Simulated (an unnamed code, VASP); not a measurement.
# Two plane-wave programs on YbMn2Sb2

The input INCAR:

```
ALGO = Normal ; EDIFF = 1E-8
ENCUT = 520 ; GGA = PE
ISIF = 2 ; ISMEAR = -1
ISPIN = 2 ; KPAR = 4
LASPH = T ; LCHARG = F
LDAU = T ; LDAUJ = 0 0 0
LDAUL = -1 2 -1 ; LDAUPRINT = 1
LDAUTYPE = 2 ; LDAUU = 0 4.9 0
LEFG = T ; LMAXMIX = 6
LORBIT = 11 ; LREAL = F
LWAVE = F ; MAGMOM = 0 5 -5 0 0
NBANDS = 42 ; NELM = 150
PREC = Accurate ; SIGMA = 0.05
```

The input KPOINTS:

```
k-points
0
Gamma
  9 9 5
```

Contents of POSCAR:

```
YbMn2Sb2
1.0
    4.5220013528      0.0000000000      0.0000000000
   -2.2610006764      3.9161680474      0.0000000000
    0.0000000000      0.0000000000      7.4390000000
Yb Mn Sb
1 2 2
Direct
    0.0000000000      0.0000000000      0.0000000000
    0.3333333333      0.6666666667      0.6244382823
    0.6666666667      0.3333333333      0.3755617177
    0.3333333333      0.6666666667      0.2497461343
    0.6666666667      0.3333333333      0.7502538657
```

Input for the unnamed code:

```yaml
crystal:
  lattice:
    - [4.5220013528, 0.0, 0.0]
    - [-2.2610006764, 3.9161680474, 0.0]
    - [0.0, 0.0, 7.439]
  atoms:
    - { symbol: Yb, position: [0.0, 0.0, 0.0] }
    - { symbol: Mn, position: [0.3333333333, 0.6666666667, 0.6244382823], spin: 5.0 }
    - { symbol: Mn, position: [0.6666666667, 0.3333333333, 0.3755617177], spin: -5.0 }
    - { symbol: Sb, position: [0.3333333333, 0.6666666667, 0.2497461343] }
    - { symbol: Sb, position: [0.6666666667, 0.3333333333, 0.7502538657] }
magnetization:
  spin_polarized: true
kpoints:
  mp_grid: { grid: [9, 9, 5] }
scf:
  occupations: { method: fermi_dirac, width: 0.05 }
hamiltonian:
  xc: pbe
  pseudopotentials: { kind: paw }
  hubbard: [{ species: Mn, l: d, u_eff: 4.9 }]
output:
  forces: true
  stress: true
  populations: true
  efg:
    quadrupole_moments_barn: { Yb: 2.8, Mn: 0.33, Sb: -0.543 }
    contact_densities: true
  write_density: true
  write_potential: true
  elf: true
  volumetric_format: npy
```

Alike in both runs: task electric field gradients; functional PBE; k mesh 9 × 9 × 5; occupations fermi-dirac, width 0.05 eV; collinear spin; Hubbard terms Mn d U = 4.9 eV.

```csv
,VASP,unnamed code
version,VASP 6.6.1,unnamed code
potentials or method,"VASP PAW PBE potentials, release 64 (Yb, Mn_pv, Sb)","plane-wave PAW, scalar-relativistic"
plane-wave cutoff (eV),520,420
valence electrons in the cell,60,84
```

```tsv
	VASP	unnamed code	unnamed code less VASP
pressure (GPa)	2.8	3.1	+0.25
traceless stress, the component that is largest in VASP (GPa)	-0.64	-0.53	+0.109
rms of the force components (eV/Å)	0.215	0.216	+0.0007
net moment per atom (μB)	0.00	0.00	0.000
size of the moment on the site where the two differ most (μB)	4.52	4.51	-0.010
size of Vzz on the site where it differs most (V/Å²)	6.0	3.5	-2.48
```

Site moments also hang on the region over which each program counts them. The programs project onto different local orbitals, so the same U acts differently, and such runs can settle in different states. Atom by atom the forces differ by 0.008 eV/Å (rms over components). VASP's potentials hold 60 valence electrons a cell and the unnamed code's 84, so a difference there can come from the potentials and not from the codes. The unnamed code's warnings: filled band counts differ across k points.

Neither program's run includes spin-orbit coupling.

Time and hardware:

- unnamed code: 193 s of wall time on 1 thread of an Arm Neoverse V2, started by `dft run input.yaml --threads 1 --pin off --max-ram 3072MiB --backend cpu --events-out ev --progress --plain --runs-dir out`.

Each run was timed once on a host shared with other jobs, which can slow it. A run may also have computed things that aren't shown. The unnamed code was a development build. These times show the scale of the cost.
